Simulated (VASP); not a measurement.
A run of VASP 6.6.1 is set up as follows.

Contents of INCAR:

```
SYSTEM = Ir
  ALGO = Fast
  DIPOL = 0.5 0.5 0.500
  EDIFF = 1E-6
  ENCUT = 520
  GGA = PS
  IDIPOL = 3
  ISIF = 2
  ISMEAR = 0
  LASPH = .True.
  LCHARG = .True.
  LDIPOL = .True.
  LELF = .True.
  LREAL = .False.
  LVACPOTAV = .True.
  LVHAR = .True.
  LWAVE = .False.
  NBANDS = 30
  NELM = 60
  PREC = Accurate
  SIGMA = 0.1
```

Contents of KPOINTS:

```
k-points
0
Gamma
  15 15 1
  0 0 0
```

The input POSCAR:

```
Ir
1.0
    2.7083818992      0.0000000000      0.0000000000
   -1.3541909496      2.3455275278      0.0000000000
    0.0000000000      0.0000000000     23.8455382420
Ir
5
Direct
    0.6666666667      0.3333333333      0.3167777649
    0.3333333333      0.6666666667      0.4074756758
    0.0000000000      0.0000000000      0.5000000001
    0.6666666667      0.3333333333      0.5925243241
    0.3333333333      0.6666666667      0.6832222351
```

Potentials or basis: VASP PAW PBE potentials, release 64 (Ir).

The run is started by

```console
$ cat potpaw_PBE.64/Ir/POTCAR > POTCAR
$ mpirun -np 1 vasp_std > vasp.out
```

Predict the largest force.

0.051 eV/Å.

What does it give for the band gap on the k mesh?

Zero (an odd number of electrons rules out a gap without spin polarisation).

Forces in eV/Å, atoms in the order of the input:
```
Ir   0.000  0.000 -0.051
Ir   0.000  0.000  0.004
Ir   0.000  0.000  0.000
Ir   0.000  0.000 -0.004
Ir   0.000  0.000  0.051
```

Caveat: the PAW data sets were made with another functional, which shifts forces and pressure a little; spin-orbit coupling is left out, which moves the levels of the heavy elements.

Cost: the PBEsol single point behind this (5 atoms in its input) took 3.3 min of wall time on one MPI rank of Intel Xeon Platinum 8259CL (Skylake/Cascade Lake). The host was shared with other jobs, which can slow a run.
